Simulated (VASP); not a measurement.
# BaSiMoH (P1) in VASP: single point with revPBE

Aim: the single point of BaSiMoH with revPBE.

Everything below comes from runs of VASP 6.6.1. Logs are shortened: lines on timing, memory, paths and dates and some standing lists are left out, and cuts for length are marked.

### Step 1. The cell of the first run

The typed cell holds 4 atoms: a = 4.234 Å, b = 4.287 Å, c = 5.159 Å, α = 88.73°, β = 90.67°, γ = 121.23°.

### Step 2. Single point, revPBE

POSCAR reads:

```
BaSiMoH
1.0
    4.2334190000     -0.0607400000     -0.0243100000
   -2.1693120000      3.6972290000      0.0472000000
   -0.0297850000      0.0495810000      5.1586360000
Ba H Si Mo
1 1 1 1
Direct
    0.9254110000      0.9619180000      0.0033410000
    0.7053790000      0.3743740000      0.8574760000
    0.3472780000      0.6611060000      0.4637350000
    0.6488070000      0.2880290000      0.5499730000
```

INCAR.step1 reads:

```
SYSTEM = BaSiMoH
ALGO     = Normal         ! electronic algorithm
EDIFF    = 1E-6           ! SCF threshold, eV
ENCUT    = 400            ! plane-wave cutoff, eV
GGA      = RE             ! functional
GGA_COMPAT= .False.      
ISIF     = 2              ! what is computed and relaxed
ISMEAR   = 0              ! smearing method
LASPH    = .True.         ! aspherical terms in the spheres
LCHARG   = .True.         ! write CHGCAR
LMAXMIX  = 4              ! l up to which the mixer works
LORBIT   = 11             ! projections on sites
LREAL    = .False.        ! projectors in reciprocal space
LWAVE    = .False.        ! write WAVECAR
NBANDS   = 22             ! bands
NEDOS    = 2001           ! points of the DOS
NELM     = 120            ! most SCF steps
PREC     = Accurate       ! precision mode
SIGMA    = 0.0312         ! smearing width, eV
```

KPOINTS.step1 reads:

```
Automatic mesh
0
Gamma
  5 5 4
  0.5 0.5 0
```

INCAR.step2 reads:

```
SYSTEM = BaSiMoH
ALGO     = Normal         ! electronic algorithm
EDIFF    = 1E-6           ! SCF threshold, eV
ENCUT    = 400            ! plane-wave cutoff, eV
GGA      = RE             ! functional
GGA_COMPAT= .False.      
ICHARG   = 11             ! starting density
ISIF     = 2              ! what is computed and relaxed
ISMEAR   = -5             ! smearing method
LASPH    = .True.         ! aspherical terms in the spheres
LCHARG   = .False.        ! write CHGCAR
LMAXMIX  = 4              ! l up to which the mixer works
LORBIT   = 10             ! projections on sites
LREAL    = .False.        ! projectors in reciprocal space
LWAVE    = .False.        ! write WAVECAR
NEDOS    = 2001           ! points of the DOS
NELM     = 120            ! most SCF steps
PREC     = Accurate       ! precision mode
SIGMA    = 0.0312         ! smearing width, eV
```

KPOINTS.step2 reads:

```
k-points
0
Gamma
  8 8 6
  0 0 0
```

Potentials or basis: VASP PAW PBE potentials, release 64 (Ba_sv, H, Si, Mo_sv).

On the command line:

```sh
> cat potpaw_PBE.64/Ba_sv/POTCAR potpaw_PBE.64/H/POTCAR potpaw_PBE.64/Si/POTCAR potpaw_PBE.64/Mo_sv/POTCAR > POTCAR
> cp INCAR.step1 INCAR
> cp KPOINTS.step1 KPOINTS
> mpirun -np 1 vasp_std > vasp.out
> cp INCAR.step2 INCAR
> cp KPOINTS.step2 KPOINTS
> mpirun -np 1 vasp_std > vasp.out
```

OUTCAR:

```text
SYSTEM = BaSiMoH
   EDIFF = 1E-6
   ENCUT = 400
   GGA = RE
   ICHARG = 11
   ISIF = 2
   ISMEAR = -5
   LASPH = .True.
   LORBIT = 10
   LREAL = .False.
   NELM = 120
   PREC = Accurate

 ion  position               nearest neighbor table
   1  0.925  0.962  0.003-   2 2.33   2 2.49   3 3.17   4 3.21   4 3.45   3 3.48   4 3.52   3 3.53
                             3 3.56   4 3.64   4 3.73   3 3.76   4 3.85   3 3.91
   2  0.705  0.374  0.857-   4 1.62   1 2.33   1 2.49
   3  0.347  0.661  0.464-   4 2.35   4 2.54   4 2.57   1 3.17   1 3.48   1 3.53   1 3.56   1 3.76
                             1 3.91
   4  0.649  0.288  0.550-   2 1.62   3 2.35   3 2.54   3 2.57   1 3.21   1 3.45   1 3.52   1 3.64
                             1 3.73   1 3.85

  LATTYP: Found a triclinic cell.
 ALAT       =     4.2869155196
 B/A-ratio  =     0.9754147257
 C/A-ratio  =     1.2034200863
 COS(alpha) =     0.0109817930
 COS(beta)  =     0.0222197637
 COS(gamma) =     0.5003017041

  Lattice vectors:

 A1 = (   2.1693120000,  -3.6972290000,  -0.0472000000)
 A2 = (  -2.0641070000,  -3.6364890000,  -0.0228900000)
 A3 = (   0.0297850000,  -0.0495810000,  -5.1586360000)

Analysis of symmetry for initial positions (statically):
=====================================================================
 Subroutine PRICEL returns:
 Original cell was already a primitive cell.

 Routine SETGRP: Setting up the symmetry group for a
 triclinic supercell.

 Subroutine GETGRP returns: Found  1 space group operations
 (whereof  1 operations were pure point group operations)
 out of a pool of  2 trial point group operations.

The static configuration has the point symmetry C_1 .

Analysis of symmetry for dynamics (positions and initial velocities):
=====================================================================
 Subroutine PRICEL returns:
 Original cell was already a primitive cell.

 Routine SETGRP: Setting up the symmetry group for a
 triclinic supercell.

 Subroutine GETGRP returns: Found  1 space group operations
 (whereof  1 operations were pure point group operations)
 out of a pool of  2 trial point group operations.

The dynamic configuration has the point symmetry C_1 .

 Subroutine INISYM returns: Found  1 space group operations
 (whereof  1 operations are pure point group operations),
 and found     1 'primitive' translations

----------------------------------------------------------------------------------------

                                     Primitive cell

  volume of cell :      80.0529

  direct lattice vectors                    reciprocal lattice vectors
     4.233419000 -0.060740000 -0.024310000     0.238221311  0.139773554  0.000032045
    -2.169312000  3.697229000  0.047200000     0.003899047  0.272793744 -0.002599380
    -0.029785000  0.049581000  5.158636000     0.001086939 -0.001837301  0.193873627

  length of vectors
     4.233924510  4.286915520  5.158960244     0.276199277  0.272833990  0.193885379

  position of ions in fractional coordinates (direct lattice)
     0.925411000  0.961918000  0.003341000
     0.705379000  0.374374000  0.857476000
     0.347278000  0.661106000  0.463735000
     0.648807000  0.288029000  0.549973000

  ion indices of the primitive-cell ions
   primitive index   ion index
                 1           1
                 2           2
                 3           3
                 4           4

----------------------------------------------------------------------------------------

 KPOINTS: k-points

Automatic generation of k-mesh.
 Grid dimensions read from file:
 generate k-points for:    8    8    6

 Generating k-lattice:

  Cartesian coordinates                     Fractional coordinates (reciprocal lattice)
     0.029777664  0.017471694  0.000004006     0.125000000  0.000000000  0.000000000
     0.000487381  0.034099218 -0.000324922     0.000000000  0.125000000 -0.000000000
     0.000181157 -0.000306217  0.032312271    -0.000000000  0.000000000  0.166666667

  Length of vectors
     0.034524910  0.034104249  0.032314230

  Shift w.r.t. Gamma in fractional coordinates (k-lattice)
     0.000000000  0.000000000  0.000000000

 TETIRR: Found   1152 inequivalent tetrahedra from     2304

 Subroutine IBZKPT returns following result:
 ===========================================

 Found    196 irreducible k-points:

 Following reciprocal coordinates:
            Coordinates               Weight
  0.000000  0.000000  0.000000      1.000000
  0.125000  0.000000  0.000000      2.000000
  0.250000  0.000000  0.000000      2.000000
  0.375000  0.000000  0.000000      2.000000
  0.500000  0.000000  0.000000      1.000000
  0.000000  0.125000  0.000000      2.000000
[... 16 lines left out ...]
  0.125000  0.375000  0.000000      2.000000
  0.250000  0.375000  0.000000      2.000000
 [... further k-points ...]
   k-points           NKPTS =    196   k-points in BZ     NKDIM =    196   number of bands    NBANDS=     18
   number of dos      NEDOS =   2001   number of ions     NIONS =      4
   total plane-waves  NPLWV =  28224
   dimension x,y,z NGX =    28 NGY =   28 NGZ =   36
   dimension x,y,z NGXF=    56 NGYF=   56 NGZF=   72
   ions per type =               1   1   1   1
   NGX,Y,Z   is equivalent  to a cutoff of  10.99, 10.86, 11.60 a.u.
   NGXF,Y,Z  is equivalent  to a cutoff of  21.99, 21.72, 23.20 a.u.
 SYSTEM =  BaSiMoH
   PREC   = accura    normal or accurate (medium, high low for compatibility)
   ISTART =      0    job   : 0-new  1-cont  2-samecut
   ICHARG =     11    charge: 1-file 2-atom 10-const
   ISPIN  =      1    spin polarized calculation?
   LNONCOLLINEAR =      F non collinear calculations
   LSORBIT =      F    spin-orbit coupling
   LASPH  =      T    aspherical Exc in radial PAW
   ENCUT  =  400.0 eV  29.40 Ry    5.42 a.u.   6.90  6.99  8.41*2*pi/ulx,y,z
   NELM   =    120;   NELMIN=  2; NELMDL=  0     # of ELM steps
   EDIFF  = 0.1E-05   stopping-criterion for ELM
   LREAL  =      F    real-space projection
   EDIFFG = 0.1E-04   stopping-criterion for IOM
   NSW    =      0    number of steps for IOM
   IBRION =     -1    ionic relax: 0-MD 1-quasi-New 2-CG
   NFREE  =      0    steps in history (QN), initial steepest desc. (CG)
   ISIF   =      2    stress and relaxation
   ISYM   =      2    0-nonsym 1-usesym 2-fastsym
   POTIM  = 0.5000    time-step for ionic-motion
   TEBEG  =    0.0;   TEEND  =   0.0 temperature during run
   PSTRESS=    0.0 pullay stress
   NELECT =      29.0000    total number of electrons
   NUPDOWN=      -1.0000    fix difference up-down
   EMIN   =  10.00;   EMAX   =-10.00  energy-range for DOS
   EFERMI =   0.00;   METHOD = LEGACY
   ISMEAR =    -5;   SIGMA  =   0.03  broadening in eV -4-tet -1-fermi 0-gaus
   EFERMI_NEDOS =   21; number of points for ismear=-14 and -15
   IALGO  =     38    algorithm
   IMIX   =      4    mixing-type and parameters
     AMIX     =   0.40;   BMIX     =  1.00
     AMIX_MAG =   1.60;   BMIX_MAG =  1.00
  volume/ion in A,a.u.               =      20.01       135.06
  Fermi-wavevector in a.u.,A,eV,Ry     =   1.167029  2.205365 18.530552  1.361957
  Thomas-Fermi vector in A             =   2.303535
   LORBIT       =     10    0 simple, 1 ext, 2 COOP (PROOUT), +10 PAW based schemes
   GGA     = RE    functional components
   LHFCALC =     F    Hartree Fock is set to
   AEXX    =    0.0000 exact exchange contribution
   IVDW    =     0    specifies the selected vdW correction
   LEPSILON=     F    determine dielectric tensor
   LRPA    =     F    only Hartree local field effects (RPA)
 non-spin polarized calculation
 Fermi weights with tetrahedron method with Bloechl corrections
  energy-cutoff  :      400.00
  volume of cell :       80.05
 maximum number of plane-waves:      1474

 number of electron      29.0000000 magnetization

 Free energy of the ion-electron system (eV)
  ---------------------------------------------------
  ext. energy  EPLUGINS =         0.00000000
  ---------------------------------------------------
  free energy    TOTEN  =       -19.83615406 eV

  energy without entropy =      -19.83615406  energy(sigma->0) =      -19.83615406

 E-fermi :   5.1464     XC(G=0):  -9.8916

 val. band max:        5.1767870757   @ k =  -0.1250  -0.2500   0.3333
 cond. band min:       5.0839643183   @ k =  -0.3750  -0.1250   0.1667
 fundamental gap:     -0.0928227574
 Fermi energy:         5.1464446549

 k-point     1 :       0.0000    0.0000    0.0000
  band No.  band energies     occupation
      1     -55.0486      2.00000
      2     -29.2784      2.00000
      3     -29.2245      2.00000
      4     -29.1742      2.00000
      5     -22.1753      2.00000
      6      -7.5432      2.00000
[... 10 lines left out ...]
     17       7.3914      0.00000
     18       7.8765      0.00000

 k-point     2 :       0.1250    0.0000    0.0000
  band No.  band energies     occupation
      1     -55.0485      2.00000
      2     -29.2784      2.00000
      3     -29.2269      2.00000
      4     -29.1752      2.00000
      5     -22.1653      2.00000
      6      -7.5235      2.00000
[... 10 lines left out ...]
     17       7.5105      0.00000
     18       8.0259      0.00000

 k-point     3 :       0.2500    0.0000    0.0000
  band No.  band energies     occupation
      1     -55.0483      2.00000
      2     -29.2785      2.00000
      3     -29.2321      2.00000
      4     -29.1775      2.00000
      5     -22.1413      2.00000
      6      -7.6736      2.00000
[... 412 lines left out ...]
 k-point    23 :       0.1250    0.3750    0.0000
  band No.  band energies     occupation
      1     -55.0479      2.00000
      2     -29.2790      2.00000
      3     -29.2383      2.00000
      4     -29.1821      2.00000
      5     -22.1063      2.00000
      6      -8.0646      2.00000
[... 10 lines left out ...]
     17       6.5189      0.00000
     18       7.2638      0.00000

 k-point    24 :       0.2500    0.3750    0.0000
  band No.  band energies     occupation
      1     -55.0479      2.00000
      2     -29.2786      2.00000
      3     -29.2372      2.00000
      4     -29.1856      2.00000
      5     -22.1004      2.00000
      6      -7.9835      2.00000
[... 10 lines left out ...]
     17       6.3796      0.00000
     18       7.2996      0.00000

 [... further k-points ...]

------------------------ aborting loop because EDIFF is reached ----------------------------------------

  FORCE on cell =-STRESS in cart. coord.  units (eV):
  Direction    XX          YY          ZZ          XY          YZ          ZX
  --------------------------------------------------------------------------------------
  -------------------------------------------------------------------------------------
  Total        0.7372133      4.6213725      5.6248869     -1.0532762      0.9484718      0.0461441
  in kB       14.7545658     92.4920117    112.5763186    -21.0802380     18.9826865      0.9235271
  external PRESSURE =      73.2742987 kB  Pullay stress =       0.0000000 kB

 VOLUME and BASIS-vectors are now :
 -----------------------------------------------------------------------------
  energy-cutoff  :      400.00
  volume of cell :       80.05
      direct lattice vectors                 reciprocal lattice vectors
     4.233419000 -0.060740000 -0.024310000     0.238221311  0.139773554  0.000032045
    -2.169312000  3.697229000  0.047200000     0.003899047  0.272793744 -0.002599380
    -0.029785000  0.049581000  5.158636000     0.001086939 -0.001837301  0.193873627

 POSITION                                       TOTAL-FORCE (eV/Angst)
 -----------------------------------------------------------------------------------
      1.83085      3.50039      0.04014         0.817138      0.595714      0.216132
      2.14849      1.38382      4.42393        -0.176077     -0.384431      1.532731
      0.02222      2.44616      2.41500        -0.495868     -1.650476      0.625741
      2.10547      1.05277      2.83493        -0.145194      1.439192     -2.374604
 -----------------------------------------------------------------------------------
    total drift:                               -0.015836      0.007233     -0.001567

  FREE ENERGIE OF THE ION-ELECTRON SYSTEM (eV)
  ---------------------------------------------------
  free  energy   TOTEN  =       -19.8361540587 eV

  energy  without entropy=      -19.8361540587  energy(sigma->0) =      -19.83615406

 total charge

# of ion       s       p       d       tot
------------------------------------------
    1        2.036   5.589   0.424   8.049
    2        0.609   0.020   0.000   0.629
    3        0.797   0.909   0.000   1.707
    4        2.337   6.112   4.151  12.600
--------------------------------------------------
tot          5.780  12.631   4.575  22.986
```

Wall time 2.6 min (1 thread of Intel Xeon 8481C, shared host); peak memory 0.35 GiB.

What came out:

| Quantity | Value |
| --- | --- |
| Valence electrons inside the program's atomic spheres | Ba 8.05; H 0.63; Si 1.71; Mo 12.60 |

Caveat: the PAW data sets were made with another functional, which shifts forces and pressure a little; spin-orbit coupling is left out, which moves the levels of the heavy elements; an odd number of electrons without spin polarisation forces a metal; a magnetic or distorted state may lie lower.
